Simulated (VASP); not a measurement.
# Ge (Fd-3m) in VASP: single point with PBE

Aim: the single point of Ge with PBE.

All numbers are computed with VASP 6.6.1; they aren't measurements. Logs are shortened: lines on timing, memory, paths and dates and some standing lists are left out, and cuts for length are marked.

### Step 1. The cell of the first run

Symmetry: Fd-3m, No. 227, cubic system. Conventional cell: a = 5.762 Å, b = 5.762 Å, c = 5.762 Å, α = 90.00°, β = 90.00°, γ = 90.00°. Within 3.3 Å of Ge (site symmetry -43m) lie 4 Ge at 2.49 Å.

### Step 2. Single point, PBE

Contents of INCAR:

```
SYSTEM = Ge
ALGO = Normal
EDIFF = 1E-6
ENCUT = 500
GGA = PE
GGA_COMPAT = .False.
ISIF = 2
ISMEAR = 0
LASPH = .True.
LCHARG = .False.
LREAL = .False.
LWAVE = .False.
NBANDS = 51
NELM = 120
PREC = Accurate
SIGMA = 0.1
```

Contents of KPOINTS:

```
k-points
0
Gamma
  12 12 4
  0 0 0
```

Contents of POSCAR:

```
Ge
1.0
    4.0740338998      0.0000000293      0.0000000000
   -2.0370169752      3.5282168384      0.0000000000
    0.0000000000      0.0000000000      9.9793043335
Ge
6
Direct
    0.0000000000      0.0000000000      0.0000019167
    0.6666666667      0.3333333333      0.0833314167
    0.6666666667      0.3333333333      0.3333352500
    0.3333333333      0.6666666667      0.4166647500
    0.3333333333      0.6666666667      0.6666685833
    1.0000000000      0.0000000000      0.7499980833
```

Potentials or basis: VASP PAW PBE potentials, release 64 (Ge_d).

Command:

```bash
$ cat potpaw_PBE.64/Ge_d/POTCAR > POTCAR
$ mpirun -np 1 vasp_std > vasp.out
```

OUTCAR:

```text
SYSTEM = Ge
   EDIFF = 1E-6
   ENCUT = 500
   GGA = PE
   ISIF = 2
   ISMEAR = 0
   LASPH = .True.
   LREAL = .False.
   NELM = 120
   PREC = Accurate

 ion  position               nearest neighbor table
   1  0.000  0.000  0.000-   2 2.49   2 2.49   2 2.49   6 2.49
   2  0.667  0.333  0.083-   1 2.49   1 2.49   1 2.49   3 2.49
   3  0.667  0.333  0.333-   4 2.49   4 2.49   4 2.49   2 2.49
   4  0.333  0.667  0.417-   3 2.49   3 2.49   3 2.49   5 2.49
   5  0.333  0.667  0.667-   6 2.49   6 2.49   6 2.49   4 2.49
   6  0.000  0.000  0.750-   5 2.49   5 2.49   5 2.49   1 2.49

  LATTYP: Found a hexagonal cell.
 ALAT       =     4.0740338998
 C/A-ratio  =     2.4494897634

  Lattice vectors:

 A1 = (   4.0740338998,   0.0000000293,   0.0000000000)
 A2 = (  -2.0370169752,   3.5282168384,   0.0000000000)
 A3 = (   0.0000000000,   0.0000000000,   9.9793043335)

Analysis of symmetry for initial positions (statically):
=====================================================================
 Subroutine PRICEL returns following result:

  LATTYP: Found a face centered cubic cell.
 ALAT       =     5.7615540276

  Lattice vectors:

 A1 = (   2.0370169581,  -1.1760722696,  -3.3264347785)
 A2 = (   4.0740338992,   0.0000000297,  -0.0000000020)
 A3 = (   2.0370169752,  -3.5282168384,   0.0000000000)

   3 primitive cells build up your supercell.

 Routine SETGRP: Setting up the symmetry group for a
 hexagonal supercell.

 Subroutine GETGRP returns: Found 12 space group operations
 (whereof  6 operations were pure point group operations)
 out of a pool of 24 trial point group operations.

The static configuration has the point symmetry C_3v.
 The point group associated with its full space group is D_3d.

Analysis of symmetry for dynamics (positions and initial velocities):
=====================================================================
 Subroutine PRICEL returns following result:

  LATTYP: Found a face centered cubic cell.
 ALAT       =     5.7615540276

  Lattice vectors:

 A1 = (   2.0370169581,  -1.1760722696,  -3.3264347785)
 A2 = (   4.0740338992,   0.0000000297,  -0.0000000020)
 A3 = (   2.0370169752,  -3.5282168384,   0.0000000000)

   3 primitive cells build up your supercell.
[... 106 lines left out ...]
   LASPH  =      T    aspherical Exc in radial PAW
   ENCUT  =  500.0 eV  36.75 Ry    6.06 a.u.   7.43  7.43 18.19*2*pi/ulx,y,z
   NELM   =    120;   NELMIN=  2; NELMDL= -5     # of ELM steps
   EDIFF  = 0.1E-05   stopping-criterion for ELM
   LREAL  =      F    real-space projection
   EDIFFG = 0.1E-04   stopping-criterion for IOM
   NSW    =      0    number of steps for IOM
   IBRION =     -1    ionic relax: 0-MD 1-quasi-New 2-CG
   NFREE  =      0    steps in history (QN), initial steepest desc. (CG)
   ISIF   =      2    stress and relaxation
   ISYM   =      2    0-nonsym 1-usesym 2-fastsym
   POTIM  = 0.5000    time-step for ionic-motion
   TEBEG  =    0.0;   TEEND  =   0.0 temperature during run
   PSTRESS=    0.0 pullay stress
   NELECT =      84.0000    total number of electrons
   NUPDOWN=      -1.0000    fix difference up-down
   EMIN   =  10.00;   EMAX   =-10.00  energy-range for DOS
   EFERMI =   0.00;   METHOD = LEGACY
   ISMEAR =     0;   SIGMA  =   0.10  broadening in eV -4-tet -1-fermi 0-gaus
   EFERMI_NEDOS =   21; number of points for ismear=-14 and -15
   IALGO  =     38    algorithm
   IMIX   =      4    mixing-type and parameters
     AMIX     =   0.40;   BMIX     =  1.00
     AMIX_MAG =   1.60;   BMIX_MAG =  1.00
  volume/ion in A,a.u.               =      23.91       161.33
  Fermi-wavevector in a.u.,A,eV,Ry     =   1.369645  2.588253 25.523525  1.875926
  Thomas-Fermi vector in A             =   2.495501
   LORBIT       =      0    0 simple, 1 ext, 2 COOP (PROOUT), +10 PAW based schemes
   GGA     = PE    functional components
   LHFCALC =     F    Hartree Fock is set to
   AEXX    =    0.0000 exact exchange contribution
   IVDW    =     0    specifies the selected vdW correction
   LEPSILON=     F    determine dielectric tensor
   LRPA    =     F    only Hartree local field effects (RPA)
 non-spin polarized calculation
 Gauss-broadening in eV      SIGMA  =   0.10
  energy-cutoff  :      500.00
  volume of cell :      143.44
 maximum number of plane-waves:      3679
 NGX is ok and might be reduce to    30

 number of electron      83.9999934 magnetization

 Free energy of the ion-electron system (eV)
  ---------------------------------------------------
  ext. energy  EPLUGINS =         0.00000000
  ---------------------------------------------------
  free energy    TOTEN  =       -27.10911542 eV

  energy without entropy =      -27.10799580  energy(sigma->0) =      -27.10855561

 E-fermi :   4.4634     XC(G=0):  -9.6691

 val. band max:        4.3561554978   @ k =   0.0833  -0.0000   0.2500
 cond. band min:       4.4750549234   @ k =   0.0000   0.0000   0.0000
 fundamental gap:      0.1188994256
 Fermi energy:         4.4634406643

 k-point     1 :       0.0000    0.0000    0.0000
  band No.  band energies     occupation
      1     -20.2901      2.00000
      2     -20.2901      2.00000
      3     -20.2901      2.00000
      4     -20.2901      2.00000
      5     -20.2711      2.00000
      6     -20.2710      2.00000
[... 1285 lines left out ...]
     50       8.5268      0.00000
     51       8.5536      0.00000

 [... further k-points ...]

------------------------ aborting loop because EDIFF is reached ----------------------------------------

  FORCE on cell =-STRESS in cart. coord.  units (eV):
  Direction    XX          YY          ZZ          XY          YZ          ZX
  --------------------------------------------------------------------------------------
  -------------------------------------------------------------------------------------
  Total       -0.0875135     -0.0875135     -0.0996024     -0.0000000      0.0000000      0.0000000
  in kB       -0.9774746     -0.9774746     -1.1125009     -0.0000000      0.0000000      0.0000000
  external PRESSURE =      -1.0224833 kB  Pullay stress =       0.0000000 kB

 VOLUME and BASIS-vectors are now :
 -----------------------------------------------------------------------------
  energy-cutoff  :      500.00
  volume of cell :      143.44
      direct lattice vectors                 reciprocal lattice vectors
     4.074033900  0.000000029  0.000000000     0.245456965  0.141714647  0.000000000
    -2.037016975  3.528216838  0.000000000    -0.000000002  0.283429291  0.000000000
     0.000000000  0.000000000  9.979304334     0.000000000  0.000000000  0.100207386

 POSITION                                       TOTAL-FORCE (eV/Angst)
 -----------------------------------------------------------------------------------
      0.00000      0.00000      0.00002        -0.000000     -0.000000      0.000504
      2.03702      1.17607      0.83159         0.000000      0.000000     -0.000504
      2.03702      1.17607      3.32645         0.000000     -0.000000      0.000504
     -0.00000      2.35214      4.15802         0.000000      0.000000     -0.000504
     -0.00000      2.35214      6.65289        -0.000000     -0.000000      0.000504
      0.00000      0.00000      7.48446        -0.000000      0.000000     -0.000504
 -----------------------------------------------------------------------------------
    total drift:                               -0.000000     -0.000000      0.000001

  FREE ENERGIE OF THE ION-ELECTRON SYSTEM (eV)
  ---------------------------------------------------
  free  energy   TOTEN  =       -27.1091154248 eV

  energy  without entropy=      -27.1079958007  energy(sigma->0) =      -27.10855561
```

OSZICAR:

```text
N       E                     dE             d eps       ncg     rms          rms(c)
DAV:   1     0.905852514036E+03    0.90585E+03   -0.39628E+04  8052   0.439E+03
DAV:   2     0.145611760781E+03   -0.76024E+03   -0.73945E+03  7038   0.979E+02
DAV:   3    -0.147604106710E+02   -0.16037E+03   -0.15700E+03  7553   0.242E+02
DAV:   4    -0.269800525030E+02   -0.12220E+02   -0.12065E+02  8184   0.743E+01
DAV:   5    -0.273137218241E+02   -0.33367E+00   -0.33289E+00  7900   0.139E+01    0.519E+00
DAV:   6    -0.271789824434E+02    0.13474E+00   -0.14298E-01  8319   0.259E+00    0.305E+00
DAV:   7    -0.271027319485E+02    0.76250E-01   -0.12884E-01  7672   0.214E+00    0.229E-01
DAV:   8    -0.271075651253E+02   -0.48332E-02   -0.15487E-02  8068   0.934E-01    0.120E-01
DAV:   9    -0.271090298701E+02   -0.14647E-02   -0.13651E-03  8448   0.137E-01    0.225E-02
DAV:  10    -0.271091025777E+02   -0.72708E-04   -0.98828E-05  8221   0.720E-02    0.820E-03
DAV:  11    -0.271091147564E+02   -0.12179E-04   -0.24015E-05  7622   0.294E-02    0.277E-03
DAV:  12    -0.271091154248E+02   -0.66840E-06   -0.22177E-06  5725   0.180E-02
   1 F= -.27109115E+02 E0= -.27108556E+02  d E =-.111962E-02
```

It took 9.7 min on 1 thread of Oxide Virtual Turin-like, shared host; peak memory 0.42 GiB.

Results:

* Free energy: -27.1091 eV
* Pressure: -0.1 GPa
* Band gap on the k mesh: zero (filled and empty bands touch)

Levels at points of the mesh, in eV from the Fermi level:
```
           k point  band 39  band 40  band 41  band 42  band 43  band 44  band 45  band 46
(0.00, 0.00, 0.00)    -1.08    -0.44     0.01     0.01     0.01     0.26     0.26     2.54
(0.50, 0.00, 0.00)    -2.88    -2.88    -1.84    -1.84     0.83     0.83     1.53     1.53
(0.00, 0.00, 0.50)    -0.47    -0.47    -0.47    -0.47     0.04     0.76     0.76     3.19
(0.50, 0.00, 0.50)    -2.58    -2.58    -1.31    -1.31     0.04     1.10     1.10     2.64
```

Caveat: semilocal functionals underestimate gaps, and a narrow one can read as zero.

The gap in the log of VASP goes by the Fermi energy; the results here count the filled bands.